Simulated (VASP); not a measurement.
# Os: relaxation of cell and atoms with PBEsol

The system is Os.

```xyz
2
Lattice="1.6628 0.9600 3.0834 -1.6628 0.9600 3.0834 0.0000 -1.9200 3.0834" Properties=species:S:1:pos:R:3 pbc="T T T"
Os    0.0000    0.0000    2.1048
Os    0.0000    0.0000    7.1455
```

```
Program                : VASP 6.6.1
Task                   : relaxation of cell and atoms
Functional             : PBEsol
Potentials or basis    : VASP PAW PBE potentials, release 64 (Os)
Cutoff                 : 600 eV
k mesh                 : 6 × 6 × 6
Occupations            : gaussian, width 0.1 eV
Spin                   : no spin polarisation
Dipole correction      : no
Further INCAR settings : ALGO = Normal; EDIFF = 1e-07; IBRION = 2; EDIFFG = -0.04; NSW = 90; ISIF = 3
```

* Relaxed volume: 14.35 Å³/atom
* Relaxed cell: a = 3.062 Å, b = 3.062 Å, c = 3.062 Å, α = 89.97°, β = 89.97°, γ = 89.97°
* Space group after relaxing (to 0.1 Å): Im-3m (No. 229)
* Pressure after relaxing: -0.1 GPa
* Largest force after relaxing: 0.020 eV/Å
* Band gap on the k mesh: zero (bands 8 and 9 overlap by 1.81 eV)

Forces on the atoms (eV/Å):
```
Os   0.000  0.000 -0.020
Os   0.000  0.000  0.020
```

Stress tensor (GPa, compression positive):
```
-0.01  0.00  0.00
 0.00 -0.01  0.00
 0.00  0.00 -0.29
```

Final structure:
```
CELL_PARAMETERS angstrom
2.16440 1.24961 1.76870
-2.16440 1.24961 1.76870
0.00000 -2.49923 1.76870
ATOMIC_POSITIONS crystal
Os 0.25017 0.25017 0.25017
Os 0.74983 0.74983 0.74983
```

Levels at points of the mesh, in eV from the Fermi level:
| k point | band 5 | band 6 | band 7 | band 8 | band 9 | band 10 | band 11 | band 12 |
| --- | --- | --- | --- | --- | --- | --- | --- | --- |
| (0.00, 0.00, 0.00) | -3.42 | -3.41 | -0.10 | -0.10 | 2.43 | 2.45 | 2.45 | 7.89 |
| (0.50, 0.00, 0.00) | -2.56 | -2.56 | -2.56 | -2.56 | -0.94 | -0.92 | 1.23 | 1.24 |
| (0.50, 0.50, 0.00) | -0.26 | -0.25 | -0.24 | -0.23 | 0.55 | 0.56 | 3.28 | 3.29 |
| (0.50, 0.50, 0.50) | -4.75 | -4.75 | 0.68 | 0.68 | 0.68 | 0.68 | 5.80 | 5.80 |

Run time: 5.6 min on 1 thread of Intel(R) Xeon(R) Processor (Emerald Rapids), with other jobs on the host, peak memory 0.19 GiB.

Caveat: the k points lie up to 0.34 Å⁻¹ apart in the final cell, too coarse for converged energies and pressures of a metal; a cell axis changed by over 15 % at a fixed basis, so the end point is rough; the PAW data sets were made with another functional, which shifts forces and pressure a little; spin-orbit coupling is left out, which moves the levels of the heavy elements.
